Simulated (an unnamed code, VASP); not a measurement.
**One calculation of LaZrN2, two programs**

```
CELL_PARAMETERS angstrom
4.31483 0.00000 0.00000
0.00000 4.31483 0.00000
0.00000 0.00000 3.50485
ATOMIC_POSITIONS crystal
La 0.50000 0.50000 0.50000
Zr 0.00000 0.00000 0.00000
N 0.50000 0.00000 0.00000
N 0.00000 0.50000 0.00000
```

Change from the starting cell: species swapped into the SrFeO2 type (P4/mmm, No. 123).

Alike in both runs: functional PBE; k mesh 12 × 12 × 14; occupations gaussian, width 0.1 eV; no spin polarisation.

The unnamed code relaxed the structure, and its values are those at the end. VASP's run is a single point on that final structure, the one shown.

```csv
,VASP,unnamed code
version,VASP 6.6.1,unnamed code
potentials or method,"VASP PAW PBE potentials, release 64 (La, Zr_sv, N)","scalar-relativistic, plane waves, PAW"
plane-wave cutoff (eV),600,420
valence electrons in the cell,33,33
```

The unnamed code gave:

- gap on the k mesh at the Fermi level (eV): none
- pressure (GPa): 0.0

Task: What did VASP give for the same quantities?

Result: gap on the k mesh at the Fermi level (eV): none; pressure (GPa): -0.1.

A gap of «none» marks a metal or a gap that the smearing closes. With one functional, cell and mesh, what is left measures potentials, basis and numerics.

Neither program's run includes spin-orbit coupling.

How long it took:

- unnamed code: 90 s of wall time on 1 thread of an Intel Xeon at 2.7 GHz, started by `dft run input.yaml --threads 1 --pin off --max-ram 2560MiB --backend cpu --events-out ev --progress --plain --runs-dir out`.

Each run was timed once on a shared host, so it is rough. The unnamed code's time covers its whole relaxation, of 5 steps. The unnamed code was a development build. These times show the scale of the cost.
